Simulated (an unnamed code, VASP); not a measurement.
**W in VASP and in the unnamed code**

The input INCAR:

```
ALGO = Fast
EDIFF = 1E-7
ENCUT = 520
ISIF = 2
ISMEAR = 0
LASPH = True
LCHARG = True
LELF = True
LREAL = False
LVHAR = True
LWAVE = False
NBANDS = 21
NELM = 80
PREC = Accurate
SIGMA = 0.15
```

File KPOINTS:

```
k-points
0
Gamma
  16 16 12
```

POSCAR

```
W
1.0
    0.0000000000     -1.9862702900     -1.9862702900
    0.0000000000      1.9862702900     -1.9862702900
    3.9725405800      0.0000000000      0.0000000000
W
2
Direct
    0.5101698143      0.4898301857      0.4863059926
   -0.0101698143      0.0101698143      0.0136940074
```

Input for the unnamed code:

```yaml
crystal:
  lattice:
    - [0.0, -1.98627029, -1.98627029]
    - [0.0, 1.98627029, -1.98627029]
    - [3.97254058, 0.0, 0.0]
  atoms:
    - { symbol: W, position: [0.5101698143, 0.4898301857, 0.4863059926] }
    - { symbol: W, position: [-0.0101698143, 0.0101698143, 0.0136940074] }
basis:
  ecutwfc: 420
kpoints:
  mp_grid: { grid: [16, 16, 12] }
hamiltonian:
  xc: lda
scf:
  occupations: { method: gaussian, width: 0.15 }
output:
  forces: true
  stress: true
  eigenvalues: true
```

Change from the starting cell: mode 4 frozen in at -0.040 Å and mode 6 at -0.054 Å (largest displacements).

Alike in both runs: task single point; functional LDA; k mesh 16 × 16 × 12; occupations gaussian, width 0.15 eV; no spin polarisation.

|  | VASP | unnamed code |
| --- | --- | --- |
| version | VASP 6.6.1 | unnamed code |
| potentials or method | VASP PAW LDA potentials, release 64 (W_sv) | scalar-relativistic, plane waves, PAW |
| plane-wave cutoff (eV) | 520 | 420 |
| valence electrons in the cell | 28 | 28 |

The unnamed code gave:

```
gap on the k mesh at the Fermi level (eV)                     : none
pressure (GPa)                                                : 2.0
traceless stress, the component that is largest in VASP (GPa) : -3.67
rms of the force components (eV/Å)                            : 0.959
```

Task: Which values does VASP return?

Result: gap on the k mesh at the Fermi level (eV): none; pressure (GPa): 3.9; traceless stress, the component that is largest in VASP (GPa): -3.67; rms of the force components (eV/Å): 0.981.

LDA's correlation is that of Perdew and Zunger in VASP and of Perdew and Wang (1992) in the unnamed code. Atom by atom the forces differ by 0.022 eV/Å (rms over components). A gap of «none» marks a metal or a gap that the smearing closes.

Neither program's run includes spin-orbit coupling.

Run times:

|  | VASP | unnamed code |
| --- | --- | --- |
| wall time | not given | 5.4 s |
| run on | 1 core | 2 threads |
| processor | Intel Xeon Platinum 8259CL (Skylake/Cascade Lake) | Intel Xeon 6975P-C (Granite Rapids) |
| launch command | `mpirun -np 1 vasp_std > vasp.out` | `dft run input.yaml --threads 2 --pin off --max-ram 4096MiB --backend cpu --events-out ev --progress --plain --runs-dir out` |

Each run was timed once on a shared host, so it is rough. A run may also have computed things that aren't shown. The unnamed code was a development build.
